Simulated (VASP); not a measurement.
Wanted: the native input for a VASP 6.6.1 run.

| Quantity | Value |
| --- | --- |
| Task | single point |
| Functional | PBE |
| Dispersion | D3(BJ) |
| Potentials or basis | VASP PAW PBE potentials, release 64 (Zr_sv, Se, Hf_pv, Te) |
| Cutoff | 400 eV |
| k mesh | 9 × 9 × 1 |
| Occupations | gaussian, width 0.05 eV |
| Spin | no spin polarisation |
| Dipole correction | yes |
| Further INCAR settings | ALGO = Normal; EDIFF = 1e-06; NBANDS = 32; NELMDL = -8 |

The structure of HfZrTe2Se2 lies in POSCAR:

```
HfZrTe2Se2
1.0
    3.8100756912      0.0000000000      0.0000000000
   -1.9050378456      3.2996223389      0.0000000000
    0.0000000000      0.0000000000     24.3967317240
Zr Se Hf Te
1 2 1 2
Direct
    0.0000000000      0.0000000000      0.2497794802
    0.3333333333      0.6666666667      0.3151080246
    0.6666666667      0.3333333333      0.1844509359
    0.5000000000      0.3333333333      0.5477032327
    0.8333333333      1.0000000000      0.6237200907
    0.8333333333      1.0000000000      0.4716863746
```

This cell differs from its parent crystal: layers slid over each other.

The input as run:

INCAR

```
SYSTEM = HfZrTe2Se2
ALGO = Normal
DIPOL = 0.5 0.5 0.399
EDIFF = 1E-6
ENCUT = 400
GGA = PE
GGA_COMPAT = .False.
IDIPOL = 3
ISIF = 2
ISMEAR = 0
IVDW = 12
LASPH = .True.
LCHARG = .False.
LDIPOL = .True.
LREAL = .False.
LWAVE = .False.
NBANDS = 32
NELM = 120
NELMDL = -8
PREC = Accurate
SIGMA = 0.05
```

KPOINTS

```
k-points
0
Gamma
  9 9 1
  0 0 0
```

Potentials or basis: VASP PAW PBE potentials, release 64 (Zr_sv, Se, Hf_pv, Te).

Command:

```console
$ cat potpaw_PBE.64/Zr_sv/POTCAR potpaw_PBE.64/Se/POTCAR potpaw_PBE.64/Hf_pv/POTCAR potpaw_PBE.64/Te/POTCAR > POTCAR
$ mpirun -np 1 vasp_std > vasp.out
```

Results of the run:

| Quantity | Value |
| --- | --- |
| Largest force | 0.249 eV/Å |
| Band gap on the k mesh | 0.11 eV (least direct gap 0.52 eV) |
| Dispersion energy per atom | -0.329 eV |

Caveat: the cell differs from its parent crystal (layers slid over each other); spin-orbit coupling is left out, which moves the levels of the heavy elements.

It took 15 min on 1 thread of Intel Xeon 8259CL, on a shared host, peak memory 0.57 GiB.
